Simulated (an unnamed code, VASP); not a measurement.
One calculation of InAg3, two programs

```
CELL_PARAMETERS angstrom
4.22688 0.00000 0.00000
0.00000 4.22688 0.00000
0.00000 0.00000 4.14400
ATOMIC_POSITIONS crystal
In 0.00000 0.00000 0.00000
Ag 0.00000 0.50000 0.50000
Ag 0.50000 0.00000 0.50000
Ag 0.50000 0.50000 0.00000
```

Change from the starting cell: equal xx and yy strain of +2 %, crystal datasets.

Alike in both runs: task electric field gradients; functional PBEsol; k mesh 9 × 9 × 9; occupations fermi-dirac, width 0.05 eV; no spin polarisation.

|  | VASP | unnamed code |
| --- | --- | --- |
| version | VASP 6.6.1 | unnamed code |
| potentials or method | VASP PAW PBE potentials, release 64 (In_d, Ag), cutoff 520 eV | all-electron PAW with datasets made for the crystal, scalar-relativistic |

```tsv
	VASP	unnamed code	unnamed code less VASP
pressure (GPa)	-3.9	-3.9	+0.07
traceless stress, the component that is largest in VASP (GPa)	-0.34	-0.34	+0.003
size of Vzz on the site where it differs most (V/Å²)	24.6	37.4	+12.78
```

VASP's potentials were made for PBE, not for PBEsol. The unnamed code ran all-electron here, and VASP with PAW potentials.

How long it took:

- unnamed code: 25 s of wall time on 1 thread of an Arm Neoverse V2, started by `dft run input.yaml --threads 1 --pin off --max-ram 4096MiB --backend cpu --events-out ev --progress --plain --runs-dir out`.

Each run was timed once on a shared host, so it is rough. A time includes anything else that the run computed. The unnamed code was a development build.
